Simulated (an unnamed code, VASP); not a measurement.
Two plane-wave programs on NbC

The input INCAR:

```
ALGO = Normal
EDIFF = 1E-6
ENCUT = 600
GGA = CA
GGA_COMPAT = F
ISIF = 2
ISMEAR = -1
LASPH = T
LCHARG = F
LREAL = F
LWAVE = F
NBANDS = 16
NELM = 120
PREC = Accurate
SIGMA = 0.05
```

KPOINTS

```
k-points
0
Gamma
  10 10 10
```

POSCAR

```
NbC
1.0
    0.0000000000      2.2783758323      2.2783758323
    2.2783758323      0.0000000000      2.2783758323
    2.2783758323      2.2783758323      0.0000000000
Nb C
1 1
Direct
    0.0000000000      0.0000000000      0.0000000000
    0.5000000000      0.5000000000      0.5000000000
```

input.yaml

```yaml
crystal:
  lattice:
    - [0.0, 2.2783758323, 2.2783758323]
    - [2.2783758323, 0.0, 2.2783758323]
    - [2.2783758323, 2.2783758323, 0.0]
  atoms:
    - { symbol: Nb, position: [0.0, 0.0, 0.0] }
    - { symbol: C, position: [0.5, 0.5, 0.5] }
hamiltonian:
  xc: lda
  pseudopotentials: { kind: paw }
kpoints:
  mp_grid: { grid: [10, 10, 10] }
scf:
  occupations: { method: fermi_dirac, width: 0.05 }
output:
  forces: true
  stress: true
  eigenvalues: true
```

Alike in both runs: task single point; functional LDA; k mesh 10 × 10 × 10; occupations fermi-dirac, width 0.05 eV; no spin polarisation.

|  | VASP | unnamed code |
| --- | --- | --- |
| version | VASP 6.6.1 | unnamed code |
| potentials or method | VASP PAW LDA potentials, release 64 (Nb_sv, C) | unnamed-code PAW |
| plane-wave cutoff (eV) | 600 | 420 |
| valence electrons in the cell | 17 | 17 |

```tsv
	VASP	unnamed code	unnamed code less VASP
gap on the k mesh at the Fermi level (eV)	none	none	-
pressure (GPa)	-24.2	-24.2	+0.01
```

LDA's correlation is that of Perdew and Zunger in VASP and of Perdew and Wang (1992) in the unnamed code. A gap of «none» marks a metal or a gap that the smearing closes.

How long it took:

- unnamed code: 1 s of wall time on 1 thread of an Intel Xeon at 2.3 GHz, started by `dft run input.yaml --threads 1 --pin off --max-ram 3584MiB --backend cpu --events-out ev --progress --plain --runs-dir out`.

Each run was timed once on a shared host, so it is rough. A run may also have computed things that aren't shown. The unnamed code was a development build. These times show the scale of the cost.
